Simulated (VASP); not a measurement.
# C (Fd-3m) in VASP: settings compared

C is run at these levels: PBEsol, LDA; tasks: single point, relaxation of cell and atoms.

All numbers are computed with VASP 6.6.1; they aren't measurements. Logs are shortened: lines on timing, memory, paths and dates and some standing lists are left out, and cuts for length are marked.

## Step 1: The cell of the first run

The structure is cubic, space group Fd-3m (No. 227). Conventional cell: a = 3.554 Å, b = 3.554 Å, c = 3.554 Å, α = 90.00°, β = 90.00°, γ = 90.00°. C (site symmetry -43m) has 4 C at 1.54 Å within 2.1 Å.

## Step 2: Single point, PBEsol

The input, INCAR:

```
SYSTEM = C
PREC = Accurate
ENCUT = 600
EDIFF = 1E-6
ISMEAR = -1
SIGMA = 0.01
LREAL = .False.
LASPH = .True.
NELM = 120
ALGO = Normal
ISIF = 2
LWAVE = .False.
LCHARG = .True.
GGA = PS
LELF = .True.
LVHAR = .True.
NBANDS = 11
GGA_COMPAT = .False.
```

The input, KPOINTS:

```
regular mesh
0
Gamma
  13 13 13
  0 0 0
```

The input, POSCAR:

```
C
1.0
    0.0000000000      1.7768961417      1.7768961417
    1.7768961417      0.0000000000      1.7768961417
    1.7768961417      1.7768961417      0.0000000000
C
2
Direct
    0.0000000000      0.0000000000      0.0000000000
    0.2500000000      0.2500000000      0.2500000000
```

Potentials or basis: VASP PAW PBE potentials, release 64 (C).

Launch:

```console
cat potpaw_PBE.64/C/POTCAR > POTCAR
mpirun -np 1 vasp_std > vasp.out
```

OUTCAR:

```text
SYSTEM = C
   PREC = Accurate
   ENCUT = 600
   EDIFF = 1E-6
   ISMEAR = -1
   LREAL = .False.
   LASPH = .True.
   NELM = 120
   ISIF = 2
   GGA = PS

 ion  position               nearest neighbor table
   1  0.000  0.000  0.000-   2 1.54   2 1.54   2 1.54   2 1.54
   2  0.250  0.250  0.250-   1 1.54   1 1.54   1 1.54   1 1.54

  LATTYP: Found a face centered cubic cell.
 ALAT       =     3.5537922834

  Lattice vectors:

 A1 = (   0.0000000000,   1.7768961417,   1.7768961417)
 A2 = (   1.7768961417,   0.0000000000,   1.7768961417)
 A3 = (   1.7768961417,   1.7768961417,   0.0000000000)

Analysis of symmetry for initial positions (statically):
=====================================================================
 Subroutine PRICEL returns:
 Original cell was already a primitive cell.

 Routine SETGRP: Setting up the symmetry group for a
 face centered cubic supercell.

 Subroutine GETGRP returns: Found 48 space group operations
 (whereof 24 operations were pure point group operations)
 out of a pool of 48 trial point group operations.

The static configuration has the point symmetry T_d .
 The point group associated with its full space group is O_h .

Analysis of symmetry for dynamics (positions and initial velocities):
=====================================================================
 Subroutine PRICEL returns:
 Original cell was already a primitive cell.

 Routine SETGRP: Setting up the symmetry group for a
 face centered cubic supercell.

 Subroutine GETGRP returns: Found 48 space group operations
 (whereof 24 operations were pure point group operations)
 out of a pool of 48 trial point group operations.

The dynamic configuration has the point symmetry T_d .
 The point group associated with its full space group is O_h .

 Subroutine INISYM returns: Found 48 space group operations
 (whereof 24 operations are pure point group operations),
 and found     1 'primitive' translations

----------------------------------------------------------------------------------------

                                     Primitive cell

  volume of cell :      11.2206

  direct lattice vectors                    reciprocal lattice vectors
     0.000000000  1.776896142  1.776896142    -0.281389547  0.281389547  0.281389547
     1.776896142  0.000000000  1.776896142     0.281389547 -0.281389547  0.281389547
     1.776896142  1.776896142  0.000000000     0.281389547  0.281389547 -0.281389547

  length of vectors
     2.512910623  2.512910623  2.512910623     0.487380992  0.487380992  0.487380992

  position of ions in fractional coordinates (direct lattice)
     0.000000000  0.000000000  0.000000000
     0.250000000  0.250000000  0.250000000

  ion indices of the primitive-cell ions
   primitive index   ion index
                 1           1
                 2           2

----------------------------------------------------------------------------------------

 KPOINTS: regular mesh

Automatic generation of k-mesh.
 Grid dimensions read from file:
 generate k-points for:   13   13   13

 Generating k-lattice:

  Cartesian coordinates                     Fractional coordinates (reciprocal lattice)
    -0.021645350  0.021645350  0.021645350     0.076923077  0.000000000  0.000000000
     0.021645350 -0.021645350  0.021645350     0.000000000  0.076923077  0.000000000
     0.021645350  0.021645350 -0.021645350     0.000000000  0.000000000  0.076923077

  Length of vectors
     0.037490846  0.037490846  0.037490846

  Shift w.r.t. Gamma in fractional coordinates (k-lattice)
     0.000000000  0.000000000  0.000000000

 Subroutine IBZKPT returns following result:
 ===========================================

 Found     84 irreducible k-points:

 Following reciprocal coordinates:
            Coordinates               Weight
  0.000000  0.000000  0.000000      1.000000
  0.076923  0.000000  0.000000      8.000000
  0.153846  0.000000  0.000000      8.000000
  0.230769  0.000000  0.000000      8.000000
  0.307692  0.000000  0.000000      8.000000
  0.384615  0.000000  0.000000      8.000000
[... 16 lines left out ...]
  0.384615  0.153846  0.000000     24.000000
  0.461538  0.153846  0.000000     24.000000
 [... further k-points ...]
   k-points           NKPTS =     84   k-points in BZ     NKDIM =     84   number of bands    NBANDS=     11
   number of dos      NEDOS =    301   number of ions     NIONS =      2
   total plane-waves  NPLWV =   8000
   dimension x,y,z NGX =    20 NGY =   20 NGZ =   20
   dimension x,y,z NGXF=    40 NGYF=   40 NGZF=   40
   ions per type =               2
   NGX,Y,Z   is equivalent  to a cutoff of  13.23, 13.23, 13.23 a.u.
   NGXF,Y,Z  is equivalent  to a cutoff of  26.46, 26.46, 26.46 a.u.
 SYSTEM =  C
   PREC   = accura    normal or accurate (medium, high low for compatibility)
   ISTART =      0    job   : 0-new  1-cont  2-samecut
   ICHARG =      2    charge: 1-file 2-atom 10-const
   ISPIN  =      1    spin polarized calculation?
   LNONCOLLINEAR =      F non collinear calculations
   LSORBIT =      F    spin-orbit coupling
   LASPH  =      T    aspherical Exc in radial PAW
   ENCUT  =  600.0 eV  44.10 Ry    6.64 a.u.   5.02  5.02  5.02*2*pi/ulx,y,z
   NELM   =    120;   NELMIN=  2; NELMDL= -5     # of ELM steps
   EDIFF  = 0.1E-05   stopping-criterion for ELM
   LREAL  =      F    real-space projection
   EDIFFG = 0.1E-04   stopping-criterion for IOM
   NSW    =      0    number of steps for IOM
   IBRION =     -1    ionic relax: 0-MD 1-quasi-New 2-CG
   NFREE  =      0    steps in history (QN), initial steepest desc. (CG)
   ISIF   =      2    stress and relaxation
   ISYM   =      2    0-nonsym 1-usesym 2-fastsym
   POTIM  = 0.5000    time-step for ionic-motion
   TEBEG  =    0.0;   TEEND  =   0.0 temperature during run
   PSTRESS=    0.0 pullay stress
   NELECT =       8.0000    total number of electrons
   NUPDOWN=      -1.0000    fix difference up-down
   EMIN   =  10.00;   EMAX   =-10.00  energy-range for DOS
   EFERMI =   0.00;   METHOD = LEGACY
   ISMEAR =    -1;   SIGMA  =   0.01  broadening in eV -4-tet -1-fermi 0-gaus
   EFERMI_NEDOS =   21; number of points for ismear=-14 and -15
   IALGO  =     38    algorithm
   IMIX   =      4    mixing-type and parameters
     AMIX     =   0.40;   BMIX     =  1.00
     AMIX_MAG =   1.60;   BMIX_MAG =  1.00
  volume/ion in A,a.u.               =       5.61        37.86
  Fermi-wavevector in a.u.,A,eV,Ry     =   1.462512  2.763747 29.102065  2.138941
  Thomas-Fermi vector in A             =   2.578717
   LORBIT       =      0    0 simple, 1 ext, 2 COOP (PROOUT), +10 PAW based schemes
   GGA     = PS    functional components
   LHFCALC =     F    Hartree Fock is set to
   AEXX    =    0.0000 exact exchange contribution
   IVDW    =     0    specifies the selected vdW correction
   LEPSILON=     F    determine dielectric tensor
   LRPA    =     F    only Hartree local field effects (RPA)
 non-spin polarized calculation
  energy-cutoff  :      600.00
  volume of cell :       11.22
 maximum number of plane-waves:       383
   NGX =  9   NGY =  9   NGZ =  9

 number of electron       7.9999999 magnetization

 Free energy of the ion-electron system (eV)
  ---------------------------------------------------
  ext. energy  EPLUGINS =         0.00000000
  ---------------------------------------------------
  free energy    TOTEN  =       -19.25421613 eV

  energy without entropy =      -19.25421613  energy(sigma->0) =      -19.25421613

 E-fermi :  10.1595     XC(G=0): -13.4867

 val. band max:        9.8664678007   @ k =   0.0000   0.0000   0.0000
 cond. band min:      13.9027506223   @ k =   0.3846   0.3846   0.0000
 fundamental gap:      4.0362828216
 Fermi energy:        10.1595071582

 k-point     1 :       0.0000    0.0000    0.0000
  band No.  band energies     occupation
      1     -11.8020      2.00000
      2       9.8665      2.00000
      3       9.8665      2.00000
      4       9.8665      2.00000
      5      15.4359      0.00000
      6      15.4359      0.00000
      7      15.4359      0.00000
      8      23.4840      0.00000
      9      28.9659      0.00000
     10      36.4565      0.00000
     11      36.4565      0.00000

 k-point     2 :       0.0769    0.0000    0.0000
  band No.  band energies     occupation
      1     -11.6366      2.00000
      2       8.7839      2.00000
      3       9.5816      2.00000
      4       9.5816      2.00000
      5      15.8081      0.00000
      6      15.8081      0.00000
      7      16.0801      0.00000
      8      23.6086      0.00000
      9      29.2479      0.00000
     10      34.3765      0.00000
     11      34.3765      0.00000

 k-point     3 :       0.1538    0.0000    0.0000
  band No.  band energies     occupation
      1     -11.1416      2.00000
      2       6.4866      2.00000
      3       8.9416      2.00000
      4       8.9416      2.00000
      5      16.6474      0.00000
      6      16.6474      0.00000
      7      17.1347      0.00000
      8      23.9670      0.00000
      9      29.8755      0.00000
     10      32.7663      0.00000
     11      32.7663      0.00000
[... 267 lines left out ...]
 k-point    23 :       0.3846    0.1538    0.0000
  band No.  band energies     occupation
      1      -8.1839      2.00000
      2       0.7649      2.00000
      3       5.9359      2.00000
      4       6.0906      2.00000
      5      16.4658      0.00000
      6      20.6103      0.00000
      7      20.6943      0.00000
      8      22.4742      0.00000
      9      30.9982      0.00000
     10      31.8554      0.00000
     11      36.8297      0.00000

 k-point    24 :       0.4615    0.1538    0.0000
  band No.  band energies     occupation
      1      -6.7224      2.00000
      2      -1.5131      2.00000
      3       5.3824      2.00000
      4       5.8988      2.00000
      5      16.8846      0.00000
      6      20.4685      0.00000
      7      20.8756      0.00000
      8      23.7542      0.00000
      9      30.3731      0.00000
     10      33.2177      0.00000
     11      36.9260      0.00000

 [... further k-points ...]

------------------------ aborting loop because EDIFF is reached ----------------------------------------

  FORCE on cell =-STRESS in cart. coord.  units (eV):
  Direction    XX          YY          ZZ          XY          YZ          ZX
  --------------------------------------------------------------------------------------
  -------------------------------------------------------------------------------------
  Total        0.0313146      0.0313146      0.0313146     -0.0000000     -0.0000000     -0.0000000
  in kB        4.4713782      4.4713782      4.4713782     -0.0000000     -0.0000000     -0.0000000
  external PRESSURE =       4.4713782 kB  Pullay stress =       0.0000000 kB

 VOLUME and BASIS-vectors are now :
 -----------------------------------------------------------------------------
  energy-cutoff  :      600.00
  volume of cell :       11.22
      direct lattice vectors                 reciprocal lattice vectors
     0.000000000  1.776896142  1.776896142    -0.281389547  0.281389547  0.281389547
     1.776896142  0.000000000  1.776896142     0.281389547 -0.281389547  0.281389547
     1.776896142  1.776896142  0.000000000     0.281389547  0.281389547 -0.281389547

 POSITION                                       TOTAL-FORCE (eV/Angst)
 -----------------------------------------------------------------------------------
      0.00000      0.00000      0.00000        -0.000000     -0.000000     -0.000000
      0.88845      0.88845      0.88845         0.000000      0.000000      0.000000
 -----------------------------------------------------------------------------------
    total drift:                                0.000000      0.000000      0.000000

  FREE ENERGIE OF THE ION-ELECTRON SYSTEM (eV)
  ---------------------------------------------------
  free  energy   TOTEN  =       -19.2542161252 eV

  energy  without entropy=      -19.2542161252  energy(sigma->0) =      -19.25421613
```

Run time: 6.1 s. Hardware: 1 thread of Intel Xeon Platinum 8488C (Sapphire Rapids), shared host; peak memory 0.12 GiB.

Results:

```yaml
Free_energy: -19.2542 eV
Pressure: 0.4 GPa
Band_gap_on_the_k_mesh: 4.04 eV (least direct gap 5.57 eV)
```

Caveat: the PAW data sets were made with another functional, which shifts forces and pressure a little; an odd mesh through Γ misses points on the zone boundary, where band edges can lie.

(Part 1 of 3 ends here.)
